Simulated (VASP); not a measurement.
# ZrC: relaxation of cell and atoms with PBEsol+U

Crystal: ZrC.

```
Zr C
1.0
     0.00000    2.36500    2.36500
     2.36500    0.00000    2.36500
     2.36500    2.36500    0.00000
Zr C
1 1
Direct
  0.50000 0.50000 0.50000
  0.00000 0.00000 0.00000
```

```json
{"Program": "VASP 6.6.1", "Task": "relaxation of cell and atoms", "Functional": "PBEsol", "Potentials or basis": "VASP PAW PBE potentials, release 64 (Zr_sv, C)", "Cutoff": "600 eV", "k mesh": "10 × 10 × 10", "Occupations": "fermi-dirac, width 0.05 eV", "Spin": "no spin polarisation", "Hubbard terms": "Zr d U = 3.5 eV", "Dipole correction": "no", "Further INCAR settings": "ALGO = Normal; EDIFF = 1e-07; IBRION = 2; EDIFFG = -0.01; NSW = 60; ISIF = 3"}
```

```yaml
Relaxed_volume: 13.31 Å³/atom
Relaxed_cell: a = 3.352 Å, b = 3.352 Å, c = 3.352 Å, α = 60.00°, β = 60.00°, γ = 60.00°
Space_group_after_relaxing_to_0.1_Å: Fm-3m (No. 225)
Energy_gained_by_relaxing: 0.4 meV/atom
Ionic_steps: 3
Pressure_after_relaxing: 0.0 GPa
Band_gap_on_the_k_mesh: zero (bands 8 and 9 overlap by 1.22 eV)
```

Step by step:
| step | energy change (eV) | largest force (eV/Å) | pressure (GPa) | volume (Å³) |
| --- | --- | --- | --- | --- |
| 1 | 0.0000 | 0.0000 | 1.45 | 26.46 |
| 2 | 0.0015 | 0.0000 | -2.41 | 26.92 |
| 3 | -0.0007 | 0.0000 | 0.00 | 26.62 |

Final structure:
```cif
data_structure
_symmetry_space_group_name_H-M 'P 1'
_symmetry_Int_Tables_number 1
_cell_length_a 3.3517
_cell_length_b 3.3517
_cell_length_c 3.3517
_cell_angle_alpha 60.000
_cell_angle_beta 60.000
_cell_angle_gamma 60.000
_cell_volume 26.62
loop_
_atom_site_label
_atom_site_type_symbol
_atom_site_fract_x
_atom_site_fract_y
_atom_site_fract_z
_atom_site_occupancy
Zr1 Zr 0.50000 0.50000 0.50000 1
C1 C 0.00000 0.00000 0.00000 1
```

Levels at points of the mesh, in eV from the Fermi level:
| k point | band 5 | band 6 | band 7 | band 8 | band 9 | band 10 | band 11 | band 12 |
| --- | --- | --- | --- | --- | --- | --- | --- | --- |
| (0.00, 0.00, 0.00) | -11.44 | 0.80 | 0.80 | 0.80 | 1.40 | 1.40 | 1.40 | 2.93 |
| (0.50, 0.00, 0.00) | -8.38 | -5.39 | -2.81 | -2.81 | 4.85 | 4.85 | 5.46 | 5.93 |
| (0.50, 0.50, 0.00) | -10.05 | -2.41 | -1.53 | -0.16 | -0.16 | 4.56 | 6.06 | 6.06 |

Eigenvalues of the final occupation matrices:
```tsv
site	spin	trace	eigenvalues
site 1 d	1	0.73	0.10 0.10 0.10 0.21 0.21
site 1 d	2	0.73	0.10 0.10 0.10 0.21 0.21
```

Run time: 89 s on 1 thread of Intel Xeon 8259CL, on a shared host, peak memory 0.18 GiB.

Caveat: the PAW data sets were made with another functional, which shifts forces and pressure a little; U without spin polarisation on a metal has little footing; the U is typed as a test and isn't derived for this compound. Zero-point motion and thermal expansion aren't in these numbers.
